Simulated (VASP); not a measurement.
# B16P15 (a cell with a defect) in VASP: a series of runs, part 2 of 2

VASP 6.6.1. The steps go on from the part before.

## Step 3: Single point, PBE

File INCAR:

```
PREC = Accurate
ENCUT = 420
EDIFF = 1E-6
ISMEAR = -1
SIGMA = 0.01
LREAL = Auto
LASPH = True
NELM = 120
ALGO = Normal
ISIF = 2
LWAVE = False
LCHARG = True
GGA = PE
LELF = True
LVHAR = True
NELECT = 122.0
NBANDS = 82
GGA_COMPAT = False
```

File KPOINTS:

```
Automatic mesh
0
Gamma
  1 1 1
```

File POSCAR:

```
B16P15
1.0
   -4.5480984000      4.5480984000     -4.5480984000
    4.5480984000      4.5480984000      4.5480984000
    4.5480984000     -4.5480984000     -4.5480984000
B P
16 15
Direct
   -0.0000569469      0.0000775049      0.0001562191
    0.0002576901      0.2504605002      0.7501423012
    0.0002740706      0.5002645721      0.5003365802
   -0.0000669511      0.7503055563      0.2499921726
    0.2503342936      0.0004461205      0.7501343858
    0.2173966817      0.2175518014      0.4674156786
    0.2503042810      0.5002652317      0.2502841627
    0.2500613223      0.7500671050     -0.0000746466
    0.5001136299      0.0003986281      0.5003293244
    0.5000916427      0.2504683056      0.2503163740
    0.5001113213      0.5002853500      0.0329505844
    0.5001167081      0.7830063659      0.7501328467
    0.7501556035      0.0001151031      0.2499772212
    0.7499122051      0.2502096261     -0.0000601350
    0.7828213435      0.5002339000      0.7501259208
    0.7499235285      0.7500664454      0.5001325389
    0.0001339021      0.0002822059      0.7501468086
    0.0009378645      0.2536620580      0.5035411063
    0.0001124646      0.5002707285      0.2501460830
   -0.0007102969      0.7528212230      0.0027175094
    0.2535171622      0.0010895763      0.5035138422
    0.2534658221      0.2536413900      0.2509465275
    0.2475244379      0.5002657814     -0.0032531178
    0.2475388395      0.7468919318      0.7501253711
    0.5001042853      0.0002701129      0.2501320112
    0.5001283613      0.2477149571     -0.0032180482
    0.5001017568      0.7468537840      0.4975566272
    0.7526865514     -0.0005611136      0.0026970613
    0.7467148248      0.2476791179      0.7501265804
    0.7467255985      0.5002502804      0.4975743269
    0.7526737988      0.7528448593      0.2493600402
```

Potentials or basis: VASP PAW PBE potentials, release 64 (B, P).

On the command line:

```
cat potpaw_PBE.64/B/POTCAR potpaw_PBE.64/P/POTCAR > POTCAR
mpirun -np 1 vasp_gam > vasp.out
```

OUTCAR:

```text
PREC = Accurate
   ENCUT = 420
   EDIFF = 1E-6
   ISMEAR = -1
   LREAL = Auto
   LASPH = True
   NELM = 120
   ISIF = 2
   GGA = PE
   NELECT = 122.0

 ion  position               nearest neighbor table
   1  1.000  0.000  0.000-  28 1.95  20 1.95  17 1.97  22 1.99
   2  0.000  0.250  0.750-  23 1.95  18 1.95  17 1.97  29 1.99
   3  0.000  0.500  0.500-  18 1.95  24 1.95  19 1.97  30 1.99
[... 335 lines left out ...]
  -------------------------------------------------------------------------------------
  Total       -8.3459161     -8.3477991     -8.3450925     -0.0007860      0.0023168      0.0025030
  in kB      -35.5332596    -35.5412768    -35.5297532     -0.0033464      0.0098638      0.0106565
  external PRESSURE =     -35.5347632 kB  Pullay stress =       0.0000000 kB

 VOLUME and BASIS-vectors are now :
 -----------------------------------------------------------------------------
  energy-cutoff  :      420.00
  volume of cell :      376.31
      direct lattice vectors                 reciprocal lattice vectors
    -4.548098400  4.548098400 -4.548098400     0.000000000  0.109936056 -0.109936056
     4.548098400  4.548098400  4.548098400     0.109936056  0.109936056  0.000000000
     4.548098400 -4.548098400 -4.548098400     0.109936056  0.000000000 -0.109936056

 POSITION                                       TOTAL-FORCE (eV/Angst)
 -----------------------------------------------------------------------------------
     -4.54678      4.54748     -4.54820         0.008939     -0.004068     -0.008125
      4.54967     -2.27143     -2.27377         0.007008      0.005969      0.007503
      4.54959      0.00092     -0.00157         0.007918     -0.007773     -0.004861
      0.00166      6.82327     -2.27232         0.006871      0.008780      0.004178
      2.27517     -2.27111     -4.54820        -0.006740      0.004429     -0.007495
      2.12656     -0.14766     -2.12515        -0.012778     -0.015532      0.013258
[... 23 lines left out ...]
      1.14202      3.40835     -3.38401         0.001725     -0.000376     -0.000774
      1.13489      5.71313     -1.13334        -0.001290      0.000403      0.001634
 -----------------------------------------------------------------------------------
    total drift:                                0.005648      0.001409     -0.001547

  FREE ENERGIE OF THE ION-ELECTRON SYSTEM (eV)
  ---------------------------------------------------
  free  energy   TOTEN  =      -201.1929882221 eV

  energy  without entropy=     -201.1929882221  energy(sigma->0) =     -201.19298822
```

OSZICAR:

```text
N       E                     dE             d eps       ncg     rms          rms(c)
DAV:   1     0.704800640942E+03    0.70480E+03   -0.54608E+04   164   0.119E+03
DAV:   2    -0.127787067256E+03   -0.83259E+03   -0.76944E+03   222   0.241E+02
DAV:   3    -0.209295967530E+03   -0.81509E+02   -0.79926E+02   208   0.737E+01
DAV:   4    -0.211133456548E+03   -0.18375E+01   -0.18293E+01   200   0.130E+01
DAV:   5    -0.211170151319E+03   -0.36695E-01   -0.36607E-01   200   0.184E+00    0.282E+01
DAV:   6    -0.202768275166E+03    0.84019E+01   -0.16929E+01   190   0.959E+00    0.153E+01
DAV:   7    -0.201261239347E+03    0.15070E+01   -0.46359E+00   200   0.517E+00    0.426E+00
DAV:   8    -0.201183505353E+03    0.77734E-01   -0.37703E-01   200   0.177E+00    0.806E-01
DAV:   9    -0.201190667599E+03   -0.71622E-02   -0.17224E-02   208   0.398E-01    0.340E-01
DAV:  10    -0.201192851722E+03   -0.21841E-02   -0.38738E-03   200   0.189E-01    0.110E-01
DAV:  11    -0.201192918653E+03   -0.66931E-04   -0.29999E-04   192   0.511E-02    0.622E-02
DAV:  12    -0.201192974808E+03   -0.56156E-04   -0.65219E-05   208   0.253E-02    0.204E-02
DAV:  13    -0.201192987408E+03   -0.12599E-04   -0.17403E-05   184   0.138E-02    0.552E-03
DAV:  14    -0.201192988222E+03   -0.81452E-06   -0.57705E-07   136   0.243E-03
   1 F= -.20119299E+03 E0= -.20119299E+03  d E =-.480800E-12
```

It took 2.1 min on 1 thread of Intel Xeon 8259CL, shared host; peak memory 0.36 GiB.

What came out:

* Free energy: -201.1930 eV
* Largest force: 0.024 eV/Å

Forces in eV/Å, atoms in the order of the input:
```
B    0.009 -0.004 -0.008
B    0.007  0.006  0.008
B    0.008 -0.008 -0.005
B    0.007  0.009  0.004
B   -0.007  0.004 -0.007
B   -0.013 -0.016  0.013
B   -0.007  0.006 -0.005
B   -0.004 -0.007  0.007
B    0.005 -0.007 -0.007
B    0.003  0.009  0.008
B    0.011 -0.013 -0.012
B    0.013  0.012  0.014
B   -0.004  0.007 -0.008
B   -0.006 -0.006  0.005
B   -0.011  0.015 -0.015
B   -0.008 -0.004  0.008
P    0.000 -0.001 -0.001
P   -0.004  0.001 -0.001
P    0.000  0.000  0.000
P   -0.004 -0.002  0.003
P    0.003 -0.001  0.003
P    0.000  0.001 -0.001
P   -0.001  0.001 -0.002
P   -0.001  0.001 -0.002
P    0.000  0.000 -0.001
P    0.001  0.000  0.001
P    0.003  0.000 -0.002
P    0.000 -0.002  0.002
P    0.002  0.000  0.000
P    0.002  0.000 -0.001
P   -0.001  0.000  0.002
```

Caveat: the k points lie up to 0.98 Å⁻¹ apart; the cell carries a net charge on a neutralising background, which shifts energy and pressure; the cell is charged against a uniform background, so pressure and absolute levels hang on convention.
